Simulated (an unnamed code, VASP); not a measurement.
## One calculation of MgO2, two programs

Contents of POSCAR:

```
MgO2
1.0
    1.5646419906      0.9033464745      3.5813283468
   -1.5646419906      0.9033464745      3.5813283468
    0.0000000000     -1.8066929489      3.5813283468
Mg O
1 2
Direct
    0.0000000000      0.0000000000      0.0000000000
    0.4287860000      0.4287860000      0.4287860000
    0.5712140000      0.5712140000      0.5712140000
```

INCAR.step1

```
PREC     = Accurate       # precision mode
ENCUT    = 920            # plane-wave cutoff, eV
ISMEAR   = 0              # smearing method
SIGMA    = 0.05           # smearing width, eV
LREAL    = F              # projectors in reciprocal space
LASPH    = T              # aspherical terms in the spheres
NELM     = 120            # most SCF steps
NBANDS   = 18             # bands
GGA      = PE             # functional
ALGO     = Normal         # electronic algorithm
EDIFF    = 1E-5           # SCF threshold, eV
LWAVE    = T              # write WAVECAR
LCHARG   = F              # write CHGCAR
GGA_COMPAT= F
```

File INCAR.step2:

```
PREC     = Accurate       # precision mode
ENCUT    = 920            # plane-wave cutoff, eV
EDIFF    = 1E-6           # SCF threshold, eV
ISMEAR   = 0              # smearing method
SIGMA    = 0.05           # smearing width, eV
LREAL    = F              # projectors in reciprocal space
LASPH    = T              # aspherical terms in the spheres
NELM     = 120            # most SCF steps
ALGO     = Normal         # electronic algorithm
ISIF     = 2              # what is computed and relaxed
LWAVE    = F              # write WAVECAR
LCHARG   = T              # write CHGCAR
METAGGA  = R2SCAN         # meta-GGA
LMIXTAU  = T            
LELF     = T              # ELF
LVHAR    = T            
NBANDS   = 18             # bands
ISTART   = 1            
GGA_COMPAT= F
```

File KPOINTS:

```
regular mesh
0
Gamma
  12 12 12
```

Input for the unnamed code:

```yaml
crystal:
  lattice:
    - [1.5646419906, 0.9033464745, 3.5813283468]
    - [-1.5646419906, 0.9033464745, 3.5813283468]
    - [0.0, -1.8066929489, 3.5813283468]
  atoms:
    - { symbol: Mg, position: [0.0, 0.0, 0.0] }
    - { symbol: O, position: [0.428786, 0.428786, 0.428786] }
    - { symbol: O, position: [0.571214, 0.571214, 0.571214] }
basis:
  ecutwfc: 500
kpoints:
  mp_grid: { grid: [12, 12, 12] }
hamiltonian:
  xc: r2scan
scf:
  occupations: { method: gaussian, width: 0.05 }
output:
  forces: true
  stress: true
  eigenvalues: true
```

Change from the starting cell: strain -0.025 along x and y, +0.025 along z, atoms carried along.

Alike in both runs: task single point; functional r2SCAN; k mesh 12 × 12 × 12; occupations gaussian, width 0.05 eV; no spin polarisation.

|  | VASP | unnamed code |
| --- | --- | --- |
| version | VASP 6.6.1 | unnamed code |
| potentials or method | VASP PAW PBE potentials, release 64 (Mg_sv, O) | scalar-relativistic, plane waves, PAW |
| plane-wave cutoff (eV) | 920 | 500 |
| valence electrons in the cell | 22 | 22 |

|  | VASP | unnamed code | unnamed code less VASP |
| --- | --- | --- | --- |
| gap on the k mesh at the Fermi level (eV) | 2.33 | 2.35 | +0.015 |
| least direct gap on the mesh (eV) | 2.33 | 2.35 | +0.015 |
| pressure (GPa) | -3.9 | -4.5 | -0.69 |
| traceless stress, the component that is largest in VASP (GPa) | -12.75 | -13.56 | -0.807 |
| rms of the force components (eV/Å) | 0.443 | 0.505 | +0.0624 |

VASP's potentials were made for PBE, not for r2SCAN. Atom by atom the forces differ by 0.062 eV/Å (rms over components).

Cost of the runs:

- unnamed code: 14 s of wall time on 1 thread of an AMD EPYC (Zen 3), started by `dft run input.yaml --threads 1 --pin off --max-ram 2560MiB --backend cpu --events-out ev --progress --plain --runs-dir out`.

Each time is that of a single run on a host shared with other jobs, which can slow it. A time includes anything else that the run computed. The unnamed code was a development build.
